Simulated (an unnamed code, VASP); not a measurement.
**Two plane-wave programs on TePt**

```
Te Pt
1.0
     4.22315    0.00000    0.00000
    -2.11157    3.65735    0.00000
     0.22167    0.00000    5.54165
Te Pt
2 2
Cartesian
  0.0554 2.4353 1.3854
  2.2778 1.2220 4.1562
  0.0000 0.0000 0.0000
  0.1108 0.0000 2.7708
```

Change from the starting cell: shear of c along a, cell held, atoms relaxed: +4.0 %.

Alike in both runs: functional PBEsol; k mesh 12 × 12 × 10; occupations gaussian, width 0.1 eV; no spin polarisation.

The unnamed code relaxed the structure, and its values are those at the end. VASP's run is a single point on that final structure, the one shown.

|  | VASP | unnamed code |
| --- | --- | --- |
| version | VASP 6.6.1 | unnamed code |
| potentials or method | VASP PAW PBE potentials, release 64 (Te, Pt), cutoff 520 eV | scalar-relativistic, plane waves, PAW |
| valence electrons in the cell | 32 | 68 |

```tsv
	VASP	unnamed code	unnamed code less VASP
gap on the k mesh at the Fermi level (eV)	none	none	-
pressure (GPa)	0.0	0.1	+0.14
```

VASP's potentials were made for PBE, not for PBEsol. A gap of «none» marks a metal or a gap that the smearing closes. VASP's potentials hold 32 valence electrons a cell and the unnamed code's 68, so a difference there can come from the potentials and not from the codes. The unnamed code's warnings: stress scf threshold loose.

Neither program's run includes spin-orbit coupling.

Time and hardware:

|  | unnamed code | VASP |
| --- | --- | --- |
| wall time | 96 s | not given |
| run on | 1 thread | 1 core |
| processor | Arm Neoverse V2 | AMD EPYC 9R45 (Zen 5) |
| launch command | `dft run input.yaml --threads 1 --pin off --max-ram 2560MiB --backend cpu --events-out ev --progress --plain --runs-dir out` | `mpirun -np 1 vasp_std > vasp.out` |

Each run was timed once on a host shared with other jobs, which can slow it. The unnamed code's time covers its whole relaxation, of 2 steps. The unnamed code was a development build.
